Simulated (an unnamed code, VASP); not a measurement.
SiGeO4: VASP beside the unnamed code

```
Si Ge O
1.0
     0.00000    3.82570    3.82570
     3.82570    0.00000    3.82570
     3.82570    3.82570    0.00000
Si Ge O
1 1 4
Direct
  0.75000 0.75000 0.75000
  0.50000 0.50000 0.50000
  0.11235 0.62922 0.62922
  0.62922 0.11235 0.62922
  0.62922 0.62922 0.11235
  0.62922 0.62922 0.62922
```

Alike in both runs: functional PBE; k mesh 6 × 6 × 6; occupations gaussian, width 0.02 eV; no spin polarisation.

The unnamed code relaxed the structure, and its values are those at the end. VASP's run is a single point on that final structure, the one shown.

|  | VASP | unnamed code |
| --- | --- | --- |
| version | VASP 6.6.1 | unnamed code |
| potentials or method | VASP PAW PBE potentials, release 64 (Si, Ge_d, O_h) | scalar-relativistic, plane waves, PAW |
| plane-wave cutoff (eV) | 1340 | 420 |
| valence electrons in the cell | 42 | 42 |

The unnamed code gave:

| Item | Value |
| --- | --- |
| gap on the k mesh at the Fermi level (eV) | 4.39 |
| least direct gap on the mesh (eV) | 4.39 |
| pressure (GPa) | 4.1 |
| rms of the force components (eV/Å) | 0.000 |

Question: Estimate VASP's values.

Answer: gap on the k mesh at the Fermi level (eV): 4.40; least direct gap on the mesh (eV): 4.40; pressure (GPa): 3.6; rms of the force components (eV/Å): 0.049.

The unnamed code's warnings: stress scf threshold loose.

How long it took:

|  | VASP | unnamed code |
| --- | --- | --- |
| wall time | not given | 7.9 s |
| run on | 1 core | 1 thread |
| processor | Intel Xeon Platinum 8559C (Emerald Rapids) | Intel Xeon 6975P-C (Granite Rapids) |
| launch command | `mpirun -np 1 vasp_std > vasp.out` | `dft run input.yaml --threads 1 --pin off --max-ram 2048MiB --backend cpu --events-out ev --progress --plain --runs-dir out` |

Each time is that of a single run on a shared host, so it is rough. The unnamed code's time covers its whole relaxation, of 3 steps. The unnamed code was a development build.
